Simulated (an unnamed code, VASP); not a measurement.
BeH2: VASP beside the unnamed code

Contents of INCAR:

```
SYSTEM = BeH2
PREC = Accurate ; ENCUT = 600
EDIFF = 1E-7 ; ISMEAR = 0
SIGMA = 0.1 ; LREAL = .False.
LASPH = .True. ; NELM = 120
ALGO = Normal ; ISIF = 3
LWAVE = .False. ; LCHARG = .False.
GGA = PE ; IBRION = 2
NSW = 100 ; EDIFFG = -0.01
GGA_COMPAT = .False. ; NELMIN = 4
```

KPOINTS

```
regular mesh
0
Gamma
  20 20 20
  0 0 0
```

The input POSCAR:

```
BeH2
1.0
    0.0000000000      1.9759032999      1.9759032999
    1.9759032999      0.0000000000      1.9759032999
    1.9759032999      1.9759032999      0.0000000000
Be H
1 2
Direct
    0.0000000000      0.0000000000      0.0000000000
    0.2500000000      0.2500000000      0.2500000000
    0.7500000000      0.7500000000      0.7500000000
```

Input for the unnamed code:

```yaml
crystal:
  lattice:
    - [0.0, 1.9759032999, 1.9759032999]
    - [1.9759032999, 0.0, 1.9759032999]
    - [1.9759032999, 1.9759032999, 0.0]
  atoms:
    - { symbol: Be, position: [0.0, 0.0, 0.0] }
    - { symbol: H, position: [0.25, 0.25, 0.25] }
    - { symbol: H, position: [0.75, 0.75, 0.75] }
basis:
  ecutwfc: 420
kpoints:
  mp_grid: { grid: [20, 20, 20] }
hamiltonian:
  xc: pbe
scf:
  occupations: { method: gaussian, width: 0.1 }
output:
  forces: true
  stress: true
  eigenvalues: true
  write_density: true
  write_potential: true
  elf: true
  volumetric_format: npy
relax:
  adjacent_minimum: "off"
  f_tol: 0.01
  max_steps: 80
  cell: { stress_tol: 0.05 }
```

Change from the starting cell: species swapped into the Rb2S type (Fm-3m, No. 225).

Alike in both runs: task relaxation of cell and atoms; functional PBE; k mesh 20 × 20 × 20; occupations gaussian, width 0.1 eV; no spin polarisation.

|  | VASP | unnamed code |
| --- | --- | --- |
| version | VASP 6.6.1 | unnamed code |
| potentials or method | VASP PAW PBE potentials, release 64 (Be, H) | scalar-relativistic, plane waves, PAW |
| plane-wave cutoff (eV) | 600 | 420 |
| valence electrons in the cell | 4 | 4 |

```csv
,VASP,unnamed code,unnamed code less VASP
"gap on the k mesh at the Fermi level, each at its own relaxed structure (eV)",none,none,-
relaxed volume (Å³/atom),5.15,5.17,+0.013
relaxed length of the cell vector where the two differ most in proportion (Å),2.796,2.799,+0.0024
```

A gap of «none» marks a metal or a gap that the smearing closes.

Time and hardware:

|  | VASP | unnamed code |
| --- | --- | --- |
| wall time | not given | 19 s |
| run on | 1 core | 1 thread |
| processor | Intel Xeon 8259CL | Intel Xeon at 2.5 GHz (Skylake/Cascade Lake) |
| launch command | `mpirun -np 1 vasp_std > vasp.out` | `dft run input.yaml --threads 1 --pin off --max-ram 2560MiB --backend cpu --events-out ev --progress --plain --runs-dir out` |

Each time is that of a single run on a host shared with other jobs, which can slow it. The unnamed code's time covers its whole relaxation, of 4 steps. The unnamed code was a development build.
